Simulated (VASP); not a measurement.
Pt: elastic constants with PBEsol

Pt:

```xyz
2
Lattice="2.7607 0.0000 0.0000 -1.3803 2.3908 0.0000 0.0000 0.0000 4.7921" Properties=species:S:1:pos:R:3 pbc="T T T"
Pt    0.0000    1.5939    1.1980
Pt    1.3803    0.7969    3.5941
```

```
Program                   : VASP 6.6.1
Task                      : elastic constants
Functional                : PBEsol
Potentials or basis       : VASP PAW PBE potentials, release 64 (Pt)
Cutoff                    : 600 eV
k mesh                    : 10 × 10 × 6
Occupations               : fermi-dirac, width 0.05 eV
Spin                      : no spin polarisation
Dipole correction         : no
Ions in elastic constants : relaxed
Further INCAR settings    : ALGO = Fast; EDIFF = 1e-08; IBRION = 6; POTIM = 0.015; NSW = 1; ISIF = 3
```

```
Voigt bulk modulus            : 223 GPa
Highest phonon frequency at Γ : 154 cm⁻¹
Most unstable mode            : 34i cm⁻¹
```

Phonon frequencies in cm⁻¹ (negative: imaginary):
```tsv
q point	frequencies
(0.000, 0.000, 0.000)	-34 -34 0 0 0 154
```

Elastic tensor in Voigt notation (GPa, in the Cartesian axes of the cell as first typed):
```
376 164 162   0   0   0
164 376 162   0   0   0
162 162 282   0   0   0
  0   0   0   9   0   0
  0   0   0   0   9   0
  0   0   0   0   0 106
```

Clamped-ion elastic tensor (GPa):
```
376 164 162   0   0   0
164 376 162   0   0   0
162 162 282   0   0   0
  0   0   0   9   0   0
  0   0   0   0   9   0
  0   0   0   0   0 106
```

It took 6.6 min on 1 thread of Intel(R) Xeon(R) 6975P-C (Granite Rapids), on a shared host, peak memory 0.32 GiB.

Pressure term: the cell is under a tension of 10.9 GPa (a pressure of −10.9 GPa), the mean of the first three numbers on OUTCAR's first "in kB" line. VASP's IBRION = 6 tables leave the pressure out of the nine constants of the upper-left block (C11, C12, …, C33). This is a convention, and it matters only for a stressed cell: the moduli and the test of stability need the slopes of stress against strain, which include it. So 10.9 GPa was taken from those nine, and the others, such as C44, are unchanged. That makes C11 376 GPa in place of 387, and the Voigt bulk modulus 223 GPa in place of 234.

Caveat: the cell is under stress, which shifts elastic constants; some modes are imaginary; the PAW data sets were made with another functional, which shifts forces and pressure a little.
